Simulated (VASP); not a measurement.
NiGe3O4: single point with PBE

The system is NiGe3O4.

```xyz
8
Lattice="-3.0460 3.0460 4.8430 3.0460 -3.0460 4.8430 3.0460 3.0460 -4.8430" Properties=species:S:1:pos:R:3 pbc="T T T"
Ni    3.0460    0.0000    2.4215
Ge    3.0460    0.0000    0.2163
Ge    3.0460    0.0000    4.6267
Ge    0.0000    3.0460    2.4215
O     1.2658    3.0460    1.1326
O     1.7802    0.0000    5.9756
O     0.0000    1.7802    3.7104
O     3.0460    1.2658   -1.1326
```

The cell was generated, and may not be a known phase.

```json
{
 "Program": "VASP 6.6.1",
 "Task": "single point",
 "Functional": "PBE",
 "Potentials or basis": "VASP PAW PBE potentials, release 64 (Ni, Ge_d, O)",
 "Cutoff": "520 eV",
 "k mesh": "8 × 8 × 8",
 "Occupations": "gaussian, width 0.02 eV",
 "Spin": "no spin polarisation",
 "Dipole correction": "no",
 "Further INCAR settings": "ALGO = Normal; EDIFF = 1e-06; NBANDS = 48"
}
```

| Property | Result |
| --- | --- |
| Pressure | 0.2 GPa |
| Largest force | 0.039 eV/Å |
| Band gap on the k mesh | 0.58 eV (least direct gap 0.59 eV) |

Forces on the atoms (eV/Å):
```
Ni   0.000  0.000  0.000
Ge   0.000  0.000  0.036
Ge   0.000  0.000 -0.036
Ge   0.000  0.000  0.000
O    0.038  0.000  0.008
O   -0.038  0.000  0.008
O    0.000 -0.038 -0.008
O    0.000  0.038 -0.008
```

Stress tensor (GPa, compression positive):
```
0.07 0.00 0.00
0.00 0.07 0.00
0.00 0.00 0.37
```

Levels at points of the mesh, in eV from the valence-band top:
| k point | band 35 | band 36 | band 37 | band 38 | band 39 | band 40 | band 41 | band 42 |
| --- | --- | --- | --- | --- | --- | --- | --- | --- |
| (0.00, 0.00, 0.00) | -1.15 | -0.90 | -0.03 | 0.00 | 1.06 | 1.06 | 2.10 | 3.34 |
| (0.50, 0.00, 0.00) | -1.08 | -0.59 | -0.02 | -0.02 | 0.59 | 1.19 | 2.41 | 2.96 |
| (0.50, 0.50, 0.00) | -1.14 | -0.56 | -0.04 | -0.01 | 0.72 | 1.44 | 2.04 | 2.48 |
| (0.50, 0.50, 0.50) | -1.15 | -0.56 | -0.04 | -0.01 | 1.31 | 1.31 | 1.50 | 3.41 |

Wall time 12 min on 1 thread of Intel Xeon 8259CL (shared host), peak memory 0.6 GiB.

Caveat: the run has no spin polarisation. Spin polarisation is off, so any magnetic state and its effect on volume and gap are missing.
